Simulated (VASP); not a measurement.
**Zn: single point with PBE0**

Crystal: Zn.

```
CELL_PARAMETERS angstrom
0.00000 1.93822 1.93822
1.93822 0.00000 1.93822
1.93822 1.93822 0.00000
ATOMIC_POSITIONS crystal
Zn 0.00000 0.00000 0.00000
```

This isn't the form of Zn at room conditions, which is hcp.

```
Program                            : VASP 6.6.1
Task                               : single point
Functional                         : PBE0
Potentials or basis                : VASP PAW PBE potentials, release 64 (Zn)
Cutoff                             : 520 eV
k mesh                             : 8 × 8 × 8
Occupations                        : fermi-dirac, width 0.05 eV
Spin                               : no spin polarisation
Dipole correction                  : no
Grid for exact exchange (PRECFOCK) : Normal
Further INCAR settings             : ALGO = Normal; EDIFF = 1e-06; NBANDS = 12
Share of exact exchange            : 0.25
```

The pressure is 3.1 GPa. The band gap on the k mesh is zero (bands 6 and 7 overlap by 4.39 eV).

Levels at points of the mesh, in eV from the Fermi level:
```
           k point  band 4  band 5  band 6  band 7  band 8  band 9
(0.00, 0.00, 0.00)  -10.19   -9.78   -9.78   20.72   20.80   20.80
(0.50, 0.00, 0.00)   -9.45   -9.45   -3.65   -1.43   17.63   17.63
(0.50, 0.50, 0.00)   -9.36   -9.36   -1.39    2.75   10.12   10.12
```

Run time: 12 min on 1 thread of Intel(R) Xeon(R) 6975P-C (Granite Rapids), on a shared host, peak memory 0.14 GiB.

Caveat: the cell stands under pressure; the PAW data sets were made with another functional, which shifts forces and pressure a little.
